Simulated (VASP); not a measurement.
# Co (P6_3/mmc) in VASP: further runs

Runs on Co. Level: PBE. Tasks: single point.

All numbers are computed with VASP 6.6.1; they aren't measurements. Logs are shortened: lines on timing, memory, paths and dates and some standing lists are left out, and cuts for length are marked.

## (1) The cell of the first run

It takes space group P6_3/mmc (No. 194, hexagonal). Conventional cell: a = 2.493 Å, b = 2.493 Å, c = 4.037 Å, α = 90.00°, β = 90.00°, γ = 120.00°. Co (site symmetry -6m2) has 12 Co at 2.48 to 2.49 Å within 3.3 Å.

## (2) Single point, PBE, collinear spin, ferromagnetic start

INCAR reads:

```
SYSTEM = Co
ALGO = Normal ; EDIFF = 1E-7
ENCUT = 520 ; GGA = PE
ISIF = 2 ; ISMEAR = -1
ISPIN = 2 ; LASPH = .TRUE.
LCHARG = .FALSE. ; LMAXMIX = 4
LORBIT = 11 ; LREAL = .FALSE.
LWAVE = .FALSE. ; MAGMOM = 1.7 1.7
NBANDS = 20 ; NELM = 150
PREC = Accurate ; SIGMA = 0.1
```

KPOINTS reads:

```
k-points
0
G
  15 15 8
  0 0 0
```

POSCAR reads:

```
Co
1.0
    1.2465198872     -2.1590357772      0.0000000000
    1.2465198872      2.1590357772      0.0000000000
    0.0000000000      0.0000000000      4.0369294962
Co
2
Direct
    0.6666666670      0.3333333330      0.2500000000
    0.3333333330      0.6666666670      0.7500000000
```

Potentials or basis: VASP PAW PBE potentials, release 64 (Co).

Run with:

```bash
$ cat potpaw_PBE.64/Co/POTCAR > POTCAR
$ mpirun -np 1 vasp_std > vasp.out
```

OUTCAR:

```text
SYSTEM = Co
   EDIFF = 1E-7
   ENCUT = 520
   GGA = PE
   ISIF = 2
   ISMEAR = -1
   ISPIN = 2
   LASPH = .TRUE.
   LORBIT = 11
   LREAL = .FALSE.
   NELM = 150
   PREC = Accurate

 ion  position               nearest neighbor table
   1  0.667  0.333  0.250-   2 2.48   2 2.48   2 2.48   2 2.48   2 2.48   2 2.48
   2  0.333  0.667  0.750-   1 2.48   1 2.48   1 2.48   1 2.48   1 2.48   1 2.48

  LATTYP: Found a hexagonal cell.
 ALAT       =     2.4930397743
 C/A-ratio  =     1.6192800202

  Lattice vectors:

 A1 = (   1.2465198872,  -2.1590357772,   0.0000000000)
 A2 = (   1.2465198872,   2.1590357772,   0.0000000000)
 A3 = (   0.0000000000,   0.0000000000,   4.0369294962)

Analysis of symmetry for initial positions (statically):
=====================================================================
 Subroutine PRICEL returns:
 Original cell was already a primitive cell.

 Routine SETGRP: Setting up the symmetry group for a
 hexagonal supercell.

 Subroutine GETGRP returns: Found 24 space group operations
 (whereof 12 operations were pure point group operations)
 out of a pool of 24 trial point group operations.

The static configuration has the point symmetry D_3d.
 The point group associated with its full space group is D_6h.

Analysis of symmetry for dynamics (positions and initial velocities):
=====================================================================
 Subroutine PRICEL returns:
 Original cell was already a primitive cell.

 Routine SETGRP: Setting up the symmetry group for a
 hexagonal supercell.

 Subroutine GETGRP returns: Found 24 space group operations
 (whereof 12 operations were pure point group operations)
 out of a pool of 24 trial point group operations.

The dynamic configuration has the point symmetry D_3d.
 The point group associated with its full space group is D_6h.

Analysis of structural, dynamic, and magnetic symmetry:
=====================================================================
 Subroutine PRICEL returns:
 Original cell was already a primitive cell.

 Routine SETGRP: Setting up the symmetry group for a
 hexagonal supercell.

 Subroutine GETGRP returns: Found 24 space group operations
 (whereof 12 operations were pure point group operations)
 out of a pool of 24 trial point group operations.

The overall configuration has the point symmetry D_3d.
 The point group associated with its full space group is D_6h.

 Subroutine INISYM returns: Found 24 space group operations
 (whereof 12 operations are pure point group operations),
 and found     1 'primitive' translations

----------------------------------------------------------------------------------------

                                     Primitive cell

  volume of cell :      21.7290

  direct lattice vectors                    reciprocal lattice vectors
     1.246519887 -2.159035777  0.000000000     0.401116745 -0.231584861  0.000000000
     1.246519887  2.159035777  0.000000000     0.401116745  0.231584861  0.000000000
     0.000000000  0.000000000  4.036929496     0.000000000  0.000000000  0.247713021

  length of vectors
     2.493039774  2.493039774  4.036929496     0.463169722  0.463169722  0.247713021

  position of ions in fractional coordinates (direct lattice)
     0.666666667  0.333333333  0.250000000
     0.333333333  0.666666667  0.750000000

  ion indices of the primitive-cell ions
   primitive index   ion index
                 1           1
                 2           2

----------------------------------------------------------------------------------------

 KPOINTS: k-points

Automatic generation of k-mesh.
 Grid dimensions read from file:
 generate k-points for:   15   15    8

 Generating k-lattice:

  Cartesian coordinates                     Fractional coordinates (reciprocal lattice)
     0.026741116 -0.015438991  0.000000000     0.066666667  0.000000000  0.000000000
     0.026741116  0.015438991  0.000000000     0.000000000  0.066666667  0.000000000
     0.000000000  0.000000000  0.030964128     0.000000000  0.000000000  0.125000000

  Length of vectors
     0.030877981  0.030877981  0.030964128

  Shift w.r.t. Gamma in fractional coordinates (k-lattice)
     0.000000000  0.000000000  0.000000000

 Subroutine IBZKPT returns following result:
 ===========================================

 Found    135 irreducible k-points:

 Following reciprocal coordinates:
            Coordinates               Weight
  0.000000  0.000000  0.000000      1.000000
  0.066667  0.000000  0.000000      6.000000
  0.133333  0.000000  0.000000      6.000000
  0.200000 -0.000000  0.000000      6.000000
  0.266667  0.000000  0.000000      6.000000
  0.333333 -0.000000  0.000000      6.000000
[... 16 lines left out ...]
  0.333333  0.200000  0.000000     12.000000
  0.400000  0.200000  0.000000      6.000000
 [... further k-points ...]
   k-points           NKPTS =    135   k-points in BZ     NKDIM =    135   number of bands    NBANDS=     20
   number of dos      NEDOS =    301   number of ions     NIONS =      2
   total plane-waves  NPLWV =  12000
   dimension x,y,z NGX =    20 NGY =   20 NGZ =   30
   dimension x,y,z NGXF=    40 NGYF=   40 NGZF=   60
   ions per type =               2
   NGX,Y,Z   is equivalent  to a cutoff of  13.34, 13.34, 12.35 a.u.
   NGXF,Y,Z  is equivalent  to a cutoff of  26.67, 26.67, 24.71 a.u.
 SYSTEM =  Co
   PREC   = accura    normal or accurate (medium, high low for compatibility)
   ISTART =      0    job   : 0-new  1-cont  2-samecut
   ICHARG =      2    charge: 1-file 2-atom 10-const
   ISPIN  =      2    spin polarized calculation?
   LNONCOLLINEAR =      F non collinear calculations
   LSORBIT =      F    spin-orbit coupling
   LASPH  =      T    aspherical Exc in radial PAW
   ENCUT  =  520.0 eV  38.22 Ry    6.18 a.u.   4.64  4.64  7.51*2*pi/ulx,y,z
   NELM   =    150;   NELMIN=  2; NELMDL= -5     # of ELM steps
   EDIFF  = 0.1E-06   stopping-criterion for ELM
   LREAL  =      F    real-space projection
   EDIFFG = 0.1E-05   stopping-criterion for IOM
   NSW    =      0    number of steps for IOM
   IBRION =     -1    ionic relax: 0-MD 1-quasi-New 2-CG
   NFREE  =      0    steps in history (QN), initial steepest desc. (CG)
   ISIF   =      2    stress and relaxation
   ISYM   =      2    0-nonsym 1-usesym 2-fastsym
   POTIM  = 0.5000    time-step for ionic-motion
   TEBEG  =    0.0;   TEEND  =   0.0 temperature during run
   PSTRESS=    0.0 pullay stress
   NELECT =      18.0000    total number of electrons
   NUPDOWN=      -1.0000    fix difference up-down
   EMIN   =  10.00;   EMAX   =-10.00  energy-range for DOS
   EFERMI =   0.00;   METHOD = LEGACY
   ISMEAR =    -1;   SIGMA  =   0.10  broadening in eV -4-tet -1-fermi 0-gaus
   EFERMI_NEDOS =   21; number of points for ismear=-14 and -15
   IALGO  =     38    algorithm
   IMIX   =      4    mixing-type and parameters
     AMIX     =   0.40;   BMIX     =  1.00
     AMIX_MAG =   1.60;   BMIX_MAG =  1.00
  volume/ion in A,a.u.               =      10.86        73.32
  Fermi-wavevector in a.u.,A,eV,Ry     =   1.537513  2.905479 32.163461  2.363948
  Thomas-Fermi vector in A             =   2.644012
   LORBIT       =     11    0 simple, 1 ext, 2 COOP (PROOUT), +10 PAW based schemes
   GGA     = PE    functional components
   LHFCALC =     F    Hartree Fock is set to
   AEXX    =    0.0000 exact exchange contribution
   IVDW    =     0    specifies the selected vdW correction
   LEPSILON=     F    determine dielectric tensor
   LRPA    =     F    only Hartree local field effects (RPA)
 spin polarized calculation
  energy-cutoff  :      520.00
  volume of cell :       21.73
 maximum number of plane-waves:       604
 NGX is ok and might be reduce to    20

 number of electron      17.9999998 magnetization       3.2289311

 Free energy of the ion-electron system (eV)
  ---------------------------------------------------
  ext. energy  EPLUGINS =         0.00000000
  ---------------------------------------------------
  free energy    TOTEN  =       -14.10181115 eV

  energy without entropy =      -14.04109145  energy(sigma->0) =      -14.07145130

 E-fermi :  10.2346     XC(G=0): -13.3958

 val. band max:       10.2300043577   @ k =   0.4000   0.2000   0.5000
 cond. band min:      10.2380386418   @ k =   0.2000  -0.0000   0.0000
 fundamental gap:      0.0080342841
 Fermi energy:        10.2346208718

 spin component 1

 k-point     1 :       0.0000    0.0000    0.0000
  band No.  band energies     occupation
      1       1.3351      1.00000
      2       5.1140      1.00000
      3       7.6228      1.00000
      4       7.6495      1.00000
      5       7.6495      1.00000
      6       7.9587      1.00000
[... 12 lines left out ...]
     19      36.1256      0.00000
     20      36.1256      0.00000
[... 507 lines left out ...]
 k-point    24 :       0.4000    0.2000    0.0000
  band No.  band energies     occupation
      1       5.8963      1.00000
      2       5.9972      1.00000
      3       6.0081      1.00000
      4       7.0084      1.00000
      5       7.3491      1.00000
      6       7.5787      1.00000
[... 12 lines left out ...]
     19      29.5725      0.00000
     20      38.9942      0.00000

 [... further k-points ...]

 spin component 2

 k-point     1 :       0.0000    0.0000    0.0000
  band No.  band energies     occupation
      1       1.3333      1.00000
      2       6.0564      1.00000
      3       9.2512      0.99995
      4       9.2893      0.99992
      5       9.2893      0.99992
      6       9.6519      0.99706
[... 12 lines left out ...]
     19      36.4194      0.00000
     20      36.4194      0.00000
[... 507 lines left out ...]
 k-point    24 :       0.4000    0.2000    0.0000
  band No.  band energies     occupation
      1       6.9392      1.00000
      2       7.1770      1.00000
      3       7.1934      1.00000
      4       7.8778      1.00000
      5       8.9134      1.00000
      6       9.0694      0.99999
[... 12 lines left out ...]
     19      29.9214      0.00000
     20      39.2858      0.00000

 [... further k-points ...]
[... 5 lines left out ...]
  --------------------------------------------------------------------------------------
  -------------------------------------------------------------------------------------
  Total       -0.0513980     -0.0513980     -0.0809057     -0.0000000     -0.0000000     -0.0000000
  in kB       -3.7898002     -3.7898002     -5.9655392     -0.0000000     -0.0000000     -0.0000000
  external PRESSURE =      -4.5150465 kB  Pullay stress =       0.0000000 kB

 VOLUME and BASIS-vectors are now :
 -----------------------------------------------------------------------------
  energy-cutoff  :      520.00
  volume of cell :       21.73
      direct lattice vectors                 reciprocal lattice vectors
     1.246519887 -2.159035777  0.000000000     0.401116745 -0.231584861  0.000000000
     1.246519887  2.159035777  0.000000000     0.401116745  0.231584861  0.000000000
     0.000000000  0.000000000  4.036929496     0.000000000  0.000000000  0.247713021

 POSITION                                       TOTAL-FORCE (eV/Angst)
 -----------------------------------------------------------------------------------
      1.24652     -0.71968      1.00923        -0.000000      0.000000      0.000000
      1.24652      0.71968      3.02770         0.000000     -0.000000      0.000000
 -----------------------------------------------------------------------------------
    total drift:                               -0.000000      0.000000     -0.000000

  FREE ENERGIE OF THE ION-ELECTRON SYSTEM (eV)
  ---------------------------------------------------
  free  energy   TOTEN  =       -14.1018111490 eV

  energy  without entropy=      -14.0410914501  energy(sigma->0) =      -14.07145130

 total charge

# of ion       s       p       d       tot
------------------------------------------
    1        0.488   0.520   7.262   8.270
    2        0.488   0.520   7.262   8.270
--------------------------------------------------
tot          0.977   1.040  14.524  16.540

 magnetization (x)

# of ion       s       p       d       tot
------------------------------------------
    1       -0.014  -0.053   1.701   1.634
    2       -0.014  -0.053   1.701   1.634
--------------------------------------------------
tot         -0.029  -0.106   3.403   3.268
```

It took 54 s on 1 thread of Intel Xeon 6975P-C (Granite Rapids), shared host; peak memory 0.2 GiB.

Results:

| Quantity | Value |
| --- | --- |
| Free energy | -14.1018 eV |
| Pressure | -0.5 GPa |
| Net moment | 3.23 μB per cell |
| Site moments | Co +1.63 μB |
| Valence electrons inside the program's atomic spheres | Co 8.27 |

Stress tensor (GPa, compression positive):
```
-0.38  0.00  0.00
 0.00 -0.38  0.00
 0.00  0.00 -0.60
```

## (3) Single point, PBE, collinear spin, ferromagnetic start

INCAR reads:

```
PREC = Accurate
ENCUT = 520
EDIFF = 1E-6
ISMEAR = -1
SIGMA = 0.1
LREAL = F
LASPH = T
NELM = 150
ALGO = Normal
ISIF = 2
LWAVE = F
LCHARG = F
ISPIN = 2
MAGMOM = 1.7 1.7
LORBIT = 11
LMAXMIX = 4
GGA = PE
NBANDS = 20
```

KPOINTS reads:

```
Automatic mesh
0
Gamma
  20 20 11
```

POSCAR reads:

```
Co
1.0
    2.4930397743      0.0000000000      0.0000000000
   -1.2465198872      2.1590357772      0.0000000000
    0.0000000000      0.0000000000      4.0369294963
Co
2
Direct
    0.3333333333      0.6666666667      0.2500000000
    0.6666666667      0.3333333333      0.7500000000
```

Potentials or basis: VASP PAW PBE potentials, release 64 (Co).

Run with:

```bash
$ cat potpaw_PBE.64/Co/POTCAR > POTCAR
$ mpirun -np 1 vasp_std > vasp.out
```

It took 82 s on 1 thread of Intel Xeon 6975P-C (Granite Rapids), shared host; peak memory 0.26 GiB.

The run converged. Its results:

| Property | Result |
| --- | --- |
| Free energy | -14.1011 eV |
| Pressure | -0.7 GPa |
| Net moment | 3.20 μB per cell |
| Site moments | Co +1.62 μB |
| Valence electrons inside the program's atomic spheres | Co 8.27 |

Stress tensor (GPa, compression positive):
```
-0.68  0.00  0.00
 0.00 -0.68  0.00
 0.00  0.00 -0.82
```

Levels at points of the mesh, in eV from the Fermi level:
Spin up:
| k point | band 8 | band 9 | band 10 | band 11 | band 12 | band 13 | band 14 | band 15 |
| --- | --- | --- | --- | --- | --- | --- | --- | --- |
| (0.00, 0.00, 0.00) | -1.92 | -1.92 | -0.83 | -0.83 | -0.09 | 6.33 | 21.98 | 24.54 |
| (0.50, 0.00, 0.00) | -0.69 | -0.61 | -0.54 | 1.31 | 3.32 | 9.67 | 10.32 | 12.72 |
Spin down:
```
           k point  band 4  band 5  band 6  band 7  band 8  band 9  band 10  band 11
(0.00, 0.00, 0.00)   -0.95   -0.95   -0.59   -0.59   -0.16   -0.16    -0.15     1.05
(0.50, 0.00, 0.00)   -1.84   -1.10   -1.03   -0.62    1.17    1.30     1.34     2.53
```
